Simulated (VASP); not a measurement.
# LiNbO3 (R-3c) in VASP: further runs

The runs below take LiNbO3 through relaxation of cell and atoms, single point, with r2SCAN.

Program: VASP 6.6.1. These are calculated values, not measurements. Logs are shortened: lines on timing, memory, paths and dates and some standing lists are left out, and cuts for length are marked.

## 1. The cell of the first run

The structure is trigonal, space group R-3c (No. 167). The conventional cell has a = 5.138 Å, b = 5.138 Å, c = 13.499 Å, α = 90.00°, β = 90.00°, γ = 120.00°. Within 2.6 Å of Li (site symmetry 32) lie 3 O at 1.92 Å. Nb (site symmetry -3) has 6 O at 1.97 Å within 2.6 Å. Within 2.6 Å of O (site symmetry 2) lie 1 Li at 1.92 Å and 2 Nb at 1.97 Å.

## 2. Relaxation of cell and atoms, r2SCAN

POSCAR

```
LiNbO3
1.0
    2.5689000000      1.4831551065      4.4995666667
   -2.5689000000      1.4831551065      4.4995666667
    0.0000000000     -2.9663102130      4.4995666667
Li Nb O
2 2 6
Direct
    0.2500000000      0.2500000000      0.2500000000
    0.7500000000      0.7500000000      0.7500000000
    0.0000000000      0.0000000000      0.0000000000
    0.5000000000      0.5000000000      0.5000000000
    0.1243500000      0.3756500000      0.7500000000
    0.7500000000      0.1243500000      0.3756500000
    0.3756500000      0.7500000000      0.1243500000
    0.2500000000      0.8756500000      0.6243500000
    0.8756500000      0.6243500000      0.2500000000
    0.6243500000      0.2500000000      0.8756500000
```

INCAR.step1

```
SYSTEM = LiNbO3
PREC = Accurate
ENCUT = 600
ISMEAR = 0
SIGMA = 0.02
LREAL = .False.
LASPH = .True.
NELM = 80
GGA = PE
ALGO = Normal
EDIFF = 1E-4
LWAVE = .True.
LCHARG = .False.
```

INCAR.step2

```
SYSTEM = LiNbO3
PREC = Accurate
ENCUT = 600
EDIFF = 1E-6
ISMEAR = 0
SIGMA = 0.02
LREAL = .False.
LASPH = .True.
NELM = 80
ALGO = Normal
ISIF = 3
LWAVE = .False.
LCHARG = .False.
METAGGA = R2SCAN
LMIXTAU = .True.
IBRION = 2
NSW = 100
EDIFFG = -0.005
ISTART = 1
```

KPOINTS

```
regular mesh
0
Gamma
  6 6 6
  0 0 0
```

Potentials or basis: VASP PAW PBE potentials, release 64 (Li_sv, Nb_sv, O).

Run with:

```sh
> cat potpaw_PBE.64/Li_sv/POTCAR potpaw_PBE.64/Nb_sv/POTCAR potpaw_PBE.64/O/POTCAR > POTCAR
> cp INCAR.step1 INCAR
> mpirun -np 1 vasp_std > vasp.out
> cp INCAR.step2 INCAR
> mpirun -np 1 vasp_std > vasp.out
```

OUTCAR:

```text
SYSTEM = LiNbO3
   PREC = Accurate
   ENCUT = 600
   EDIFF = 1E-6
   ISMEAR = 0
   LREAL = .False.
   LASPH = .True.
   NELM = 80
   ISIF = 3
   METAGGA = R2SCAN
   IBRION = 2
   NSW = 100
   EDIFFG = -0.005
   ISTART = 1

 ion  position               nearest neighbor table
   1  0.250  0.250  0.250-   8 1.92  10 1.92   9 1.92
   2  0.750  0.750  0.750-   6 1.92   7 1.92   5 1.92
   3  0.000  0.000  0.000-   5 1.97   9 1.97   8 1.97   6 1.97   7 1.97  10 1.97
   4  0.500  0.500  0.500-   5 1.97   9 1.97   7 1.97  10 1.97   6 1.97   8 1.97
   5  0.124  0.376  0.750-   2 1.92   3 1.97   4 1.97
   6  0.750  0.124  0.376-   2 1.92   3 1.97   4 1.97
   7  0.376  0.750  0.124-   2 1.92   4 1.97   3 1.97
   8  0.250  0.876  0.624-   1 1.92   3 1.97   4 1.97
   9  0.876  0.624  0.250-   1 1.92   3 1.97   4 1.97
  10  0.624  0.250  0.876-   1 1.92   4 1.97   3 1.97

  LATTYP: Found a trigonal (rhomboedric) cell.
 ALAT       =     5.3893502825
 COS(alpha) =     0.5455861393

  Lattice vectors:

 A1 = (   2.5689000000,   1.4831551065,   4.4995666667)
 A2 = (  -2.5689000000,   1.4831551065,   4.4995666667)
 A3 = (   0.0000000000,  -2.9663102130,   4.4995666667)

Analysis of symmetry for initial positions (statically):
=====================================================================
 Subroutine PRICEL returns:
 Original cell was already a primitive cell.

 Routine SETGRP: Setting up the symmetry group for a
 trigonal (rhombohedral) supercell.

 Subroutine GETGRP returns: Found 12 space group operations
 (whereof  6 operations were pure point group operations)
 out of a pool of 12 trial point group operations.

The static configuration has the point symmetry S_6 .
 The point group associated with its full space group is D_3d.

Analysis of symmetry for dynamics (positions and initial velocities):
=====================================================================
 Subroutine PRICEL returns:
 Original cell was already a primitive cell.

 Routine SETGRP: Setting up the symmetry group for a
 trigonal (rhombohedral) supercell.

 Subroutine GETGRP returns: Found 12 space group operations
 (whereof  6 operations were pure point group operations)
 out of a pool of 12 trial point group operations.

The dynamic configuration has the point symmetry S_6 .
 The point group associated with its full space group is D_3d.

 Subroutine INISYM returns: Found 12 space group operations
 (whereof  6 operations are pure point group operations),
 and found     1 'primitive' translations

----------------------------------------------------------------------------------------

                                     Primitive cell

  volume of cell :     102.8622

  direct lattice vectors                    reciprocal lattice vectors
     2.568900000  1.483155106  4.499566667     0.194635836  0.112373053  0.074081208
    -2.568900000  1.483155106  4.499566667    -0.194635836  0.112373053  0.074081208
     0.000000000 -2.966310213  4.499566667     0.000000000 -0.224746105  0.074081208

  length of vectors
     5.389350283  5.389350283  5.389350283     0.236640734  0.236640734  0.236640734

  position of ions in fractional coordinates (direct lattice)
     0.250000000  0.250000000  0.250000000
     0.750000000  0.750000000  0.750000000
     0.000000000  0.000000000  0.000000000
     0.500000000  0.500000000  0.500000000
     0.124350000  0.375650000  0.750000000
     0.750000000  0.124350000  0.375650000
     0.375650000  0.750000000  0.124350000
     0.250000000  0.875650000  0.624350000
     0.875650000  0.624350000  0.250000000
     0.624350000  0.250000000  0.875650000

  ion indices of the primitive-cell ions
   primitive index   ion index
                 1           1
                 2           2
                 3           3
                 4           4
                 5           5
                 6           6
                 7           7
                 8           8
                 9           9
                10          10

----------------------------------------------------------------------------------------

 KPOINTS: regular mesh

Automatic generation of k-mesh.
 Grid dimensions read from file:
 generate k-points for:    6    6    6

 Generating k-lattice:

  Cartesian coordinates                     Fractional coordinates (reciprocal lattice)
     0.032439306  0.018728842  0.012346868     0.166666667 -0.000000000  0.000000000
    -0.032439306  0.018728842  0.012346868    -0.000000000  0.166666667  0.000000000
     0.000000000 -0.037457684  0.012346868     0.000000000  0.000000000  0.166666667

  Length of vectors
     0.039440122  0.039440122  0.039440122

  Shift w.r.t. Gamma in fractional coordinates (k-lattice)
     0.000000000  0.000000000  0.000000000

 Subroutine IBZKPT returns following result:
 ===========================================

 Found     32 irreducible k-points:

 Following reciprocal coordinates:
            Coordinates               Weight
  0.000000  0.000000  0.000000      1.000000
  0.166667 -0.000000 -0.000000      6.000000
  0.333333  0.000000  0.000000      6.000000
  0.500000 -0.000000  0.000000      3.000000
  0.166667  0.166667 -0.000000      6.000000
  0.333333  0.166667  0.000000     12.000000
[... 16 lines left out ...]
  0.500000  0.500000  0.166667      6.000000
 -0.333333  0.500000  0.166667     12.000000
 [... further k-points ...]
   k-points           NKPTS =     32   k-points in BZ     NKDIM =     32   number of bands    NBANDS=     40
   number of dos      NEDOS =    301   number of ions     NIONS =     10
   total plane-waves  NPLWV = 110592
   dimension x,y,z NGX =    48 NGY =   48 NGZ =   48
   dimension x,y,z NGXF=    96 NGYF=   96 NGZF=   96
   ions per type =               2   2   6
   NGX,Y,Z   is equivalent  to a cutoff of  14.81, 14.81, 14.81 a.u.
   NGXF,Y,Z  is equivalent  to a cutoff of  29.61, 29.61, 29.61 a.u.
 SYSTEM =  LiNbO3
   PREC   = accura    normal or accurate (medium, high low for compatibility)
   ISTART =      1    job   : 0-new  1-cont  2-samecut
   ICHARG =      0    charge: 1-file 2-atom 10-const
   ISPIN  =      1    spin polarized calculation?
   LNONCOLLINEAR =      F non collinear calculations
   LSORBIT =      F    spin-orbit coupling
   LASPH  =      T    aspherical Exc in radial PAW
   ENCUT  =  600.0 eV  44.10 Ry    6.64 a.u.  10.76 10.76 10.76*2*pi/ulx,y,z
   NELM   =     80;   NELMIN=  2; NELMDL=  0     # of ELM steps
   EDIFF  = 0.1E-05   stopping-criterion for ELM
   LREAL  =      F    real-space projection
   EDIFFG = -.5E-02   stopping-criterion for IOM
   NSW    =    100    number of steps for IOM
   IBRION =      2    ionic relax: 0-MD 1-quasi-New 2-CG
   NFREE  =      1    steps in history (QN), initial steepest desc. (CG)
   ISIF   =      3    stress and relaxation
   ISYM   =      2    0-nonsym 1-usesym 2-fastsym
   POTIM  = 0.5000    time-step for ionic-motion
   TEBEG  =    0.0;   TEEND  =   0.0 temperature during run
   PSTRESS=    0.0 pullay stress
   NELECT =      68.0000    total number of electrons
   NUPDOWN=      -1.0000    fix difference up-down
   EMIN   =  10.00;   EMAX   =-10.00  energy-range for DOS
   EFERMI =   0.00;   METHOD = LEGACY
   ISMEAR =     0;   SIGMA  =   0.02  broadening in eV -4-tet -1-fermi 0-gaus
   EFERMI_NEDOS =   21; number of points for ismear=-14 and -15
   IALGO  =     38    algorithm
   IMIX   =      4    mixing-type and parameters
     AMIX     =   0.40;   BMIX     =  1.00
     AMIX_MAG =   1.60;   BMIX_MAG =  1.00
  volume/ion in A,a.u.               =      10.29        69.41
  Fermi-wavevector in a.u.,A,eV,Ry     =   1.426130  2.694996 27.672180  2.033848
  Thomas-Fermi vector in A             =   2.546440
   LORBIT       =      0    0 simple, 1 ext, 2 COOP (PROOUT), +10 PAW based schemes
   METAGGA = R2SCAN    functional components
   LHFCALC =     F    Hartree Fock is set to
   AEXX    =    0.0000 exact exchange contribution
   IVDW    =     0    specifies the selected vdW correction
   LEPSILON=     F    determine dielectric tensor
   LRPA    =     F    only Hartree local field effects (RPA)
 conjugate gradient relaxation of ions
 non-spin polarized calculation
 Gauss-broadening in eV      SIGMA  =   0.02
  energy-cutoff  :      600.00
  volume of cell :      102.86
 maximum number of plane-waves:      3454
 NGX is ok and might be reduce to    48

--------------------------------------- Ionic step        1  -------------------------------------------

 number of electron      68.0000010 magnetization

 Free energy of the ion-electron system (eV)
  ---------------------------------------------------
  ext. energy  EPLUGINS =         0.00000000
  ---------------------------------------------------
  free energy    TOTEN  =      -118.26682755 eV

  energy without entropy =     -118.26682755  energy(sigma->0) =     -118.26682755

------------------------ aborting loop because EDIFF is reached ----------------------------------------

  FORCE on cell =-STRESS in cart. coord.  units (eV):
  Direction    XX          YY          ZZ          XY          YZ          ZX
  --------------------------------------------------------------------------------------
  -------------------------------------------------------------------------------------
  Total        3.5013895      3.5013895      3.9163610      0.0000000      0.0000000     -0.0000000
  in kB       54.5375090     54.5375090     61.0010890      0.0000000      0.0000000     -0.0000000
  external PRESSURE =      56.6920357 kB  Pullay stress =       0.0000000 kB
[... 113 lines left out ...]
  FREE ENERGIE OF THE ION-ELECTRON SYSTEM (eV)
  ---------------------------------------------------
  free  energy   TOTEN  =      -118.3087690563 eV

  energy  without entropy=     -118.3087690563  energy(sigma->0) =     -118.30876906

[... ionic steps 4 to 7 ...]

--------------------------------------- Ionic step        8  -------------------------------------------

 number of electron      68.0000005 magnetization

------------------------ aborting loop because EDIFF is reached ----------------------------------------
[... 83 lines left out ...]
--------------------------------------- Ionic step       10  -------------------------------------------

 number of electron      68.0000005 magnetization

 Free energy of the ion-electron system (eV)
  ---------------------------------------------------
  ext. energy  EPLUGINS =         0.00000000
  ---------------------------------------------------
  free energy    TOTEN  =      -118.31885590 eV

  energy without entropy =     -118.31885590  energy(sigma->0) =     -118.31885590

 E-fermi :   3.5542     XC(G=0): -11.4983

 val. band max:        3.3892290144   @ k =  -0.1667   0.1667   0.0000
 cond. band min:       6.3611889374   @ k =   0.5000   0.5000   0.0000
 fundamental gap:      2.9719599230
 Fermi energy:         3.5542433104

 k-point     1 :       0.0000    0.0000    0.0000
  band No.  band energies     occupation
      1     -52.7931      2.00000
      2     -52.7754      2.00000
      3     -40.7145      2.00000
      4     -40.7124      2.00000
      5     -28.3055      2.00000
      6     -28.3055      2.00000
[... 1021 lines left out ...]
     39       8.8551      0.00000
     40       9.0828      0.00000

 [... further k-points ...]
[... 5 lines left out ...]
  --------------------------------------------------------------------------------------
  -------------------------------------------------------------------------------------
  Total        0.0111090      0.0111090      0.0134119      0.0000000      0.0000000     -0.0000000
  in kB        0.1679056      0.1679056      0.2027122      0.0000000      0.0000000     -0.0000000
  external PRESSURE =       0.1795078 kB  Pullay stress =       0.0000000 kB
[... 25 lines left out ...]
  FREE ENERGIE OF THE ION-ELECTRON SYSTEM (eV)
  ---------------------------------------------------
  free  energy   TOTEN  =      -118.3188559048 eV

  energy  without entropy=     -118.3188559048  energy(sigma->0) =     -118.31885590

 reached required accuracy - stopping structural energy minimisation
```

Run time: 53 min. Hardware: 1 thread of Intel Xeon 6975P-C (Granite Rapids), shared host; peak memory 0.44 GiB.

What came out:

| Quantity | Value |
| --- | --- |
| Free energy | -118.3189 eV |
| Relaxed volume | 10.60 Å³/atom |
| Relaxed cell | a = 5.452 Å, b = 5.452 Å, c = 5.452 Å, α = 56.76°, β = 56.76°, γ = 56.76° |
| Space group after relaxing (to 0.1 Å) | R-3c (No. 167) |
| Energy gained by relaxing | 5.2 meV/atom |
| Ionic steps | 10 |
| Pressure after relaxing | 0.0 GPa |
| Band gap on the k mesh | 2.97 eV (least direct gap 3.08 eV) |

The path:
| step | energy change (eV) | largest force (eV/Å) | pressure (GPa) | volume (Å³) |
| --- | --- | --- | --- | --- |
| 1 | 0.0000 | 0.0471 | 5.67 | 102.86 |
| 2 | 0.0212 | 0.3780 | -6.20 | 108.38 |
| 3 | -0.0419 | 0.1528 | 0.00 | 105.28 |
| 4 | -0.0476 | 0.1032 | 0.01 | 105.52 |
| 5 | -0.0513 | 0.0088 | -0.01 | 105.98 |
| 6 | -0.0514 | 0.0187 | -0.01 | 105.93 |
| 7 | -0.0519 | 0.0063 | 0.07 | 105.95 |
| 8 | -0.0520 | 0.0030 | 0.12 | 105.96 |
| 9 | -0.0519 | 0.0102 | -0.24 | 106.13 |
| 10 | -0.0520 | 0.0002 | 0.02 | 106.00 |

Final structure:
```xyz
10
Lattice="2.5912 1.4960 4.5574 -2.5912 1.4960 4.5574 0.0000 -2.9921 4.5574" Properties=species:S:1:pos:R:3 pbc="T T T"
Li    0.0000    0.0000    3.4181
Li    0.0000    0.0000   10.2542
Nb    0.0000    0.0000    0.0000
Nb    0.0000    0.0000    6.8361
O    -0.6311   -1.4960    5.6968
O     1.6112    0.2014    5.6968
O    -0.9800    1.2946    5.6968
O    -1.6112   -0.2014    7.9755
O     0.6311    1.4960    7.9755
O     0.9800   -1.2946    7.9755
```

Caveat: the cutoff is under 1.25 times the usual one of these potentials, so pressure, stress and relaxed cells hold a basis-set (Pulay) error; the PAW data sets were made with another functional, which shifts forces and pressure a little. Zero-point motion and thermal expansion aren't in these numbers.

## 3. Single point, r2SCAN (10.94 Å³/atom)

This run uses another cell than the first one, of 10.94 Å³/atom.

POSCAR

```
LiNbO3
1.0
    2.6194396909      1.5123342107      4.6031802351
   -2.6194396909      1.5123342107      4.6031802351
    0.0000000000     -3.0246684213      4.6031802351
Li Nb O
2 2 6
Direct
    0.2500000000      0.2500000000      0.2500000000
    0.7500000000      0.7500000000      0.7500000000
    0.0000000000      0.0000000000      0.0000000000
    0.5000000000      0.5000000000      0.5000000000
    0.1338370352      0.3661629648      0.7500000000
    0.7500000000      0.1338370352      0.3661629648
    0.3661629648      0.7500000000      0.1338370352
    0.2500000000      0.8661629648      0.6338370352
    0.8661629648      0.6338370352      0.2500000000
    0.6338370352      0.2500000000      0.8661629648
```

INCAR.step1

```
  PREC = Accurate
  ENCUT = 520
  ISMEAR = 0
  SIGMA = 0.02
  LREAL = F
  LASPH = T
  NELM = 60
  NBANDS = 45
  GGA = PE
  ALGO = Normal
  EDIFF = 1E-4
  LWAVE = T
  LCHARG = F
```

INCAR.step2

```
  PREC = Accurate
  ENCUT = 520
  EDIFF = 1E-7
  ISMEAR = 0
  SIGMA = 0.02
  LREAL = F
  LASPH = T
  NELM = 60
  ALGO = Normal
  ISIF = 2
  LWAVE = F
  LCHARG = F
  METAGGA = R2SCAN
  LMIXTAU = T
  NBANDS = 45
  ISTART = 1
```

KPOINTS

```
Automatic mesh
0
Gamma
  6 6 6
```

Potentials or basis: VASP PAW PBE potentials, release 64 (Li_sv, Nb_sv, O).

Run with:

```sh
> cat potpaw_PBE.64/Li_sv/POTCAR potpaw_PBE.64/Nb_sv/POTCAR potpaw_PBE.64/O/POTCAR > POTCAR
> cp INCAR.step1 INCAR
> mpirun -np 1 vasp_std > vasp.out
> cp INCAR.step2 INCAR
> mpirun -np 1 vasp_std > vasp.out
```

It took 15 min on 1 thread of AMD EPYC 9R14 (Zen 4), shared host; peak memory 0.33 GiB.

It converged, with:

* Free energy: -118.2661 eV
* Band gap on the k mesh: 2.86 eV (least direct gap 3.02 eV)

Levels at points of the mesh, in eV from the valence-band top:
```
           k point  band 32  band 33  band 34  band 35  band 36  band 37
(0.00, 0.00, 0.00)    -0.23    -0.23    -0.12     2.90     2.90     3.07
(0.50, 0.00, 0.00)    -0.29    -0.24    -0.24     4.48     4.48     4.53
(0.50, 0.50, 0.00)    -0.44    -0.35    -0.23     2.86     3.99     4.35
(0.50, 0.50, 0.50)    -0.31    -0.31    -0.31     4.54     4.54     4.79
```

Caveat: the cutoff is under 1.25 times the usual one of these potentials, so pressure, stress and relaxed cells hold a basis-set (Pulay) error; the PAW data sets were made with another functional, which shifts forces and pressure a little. A k mesh can miss the band edges.

[end of part 1 of 2]
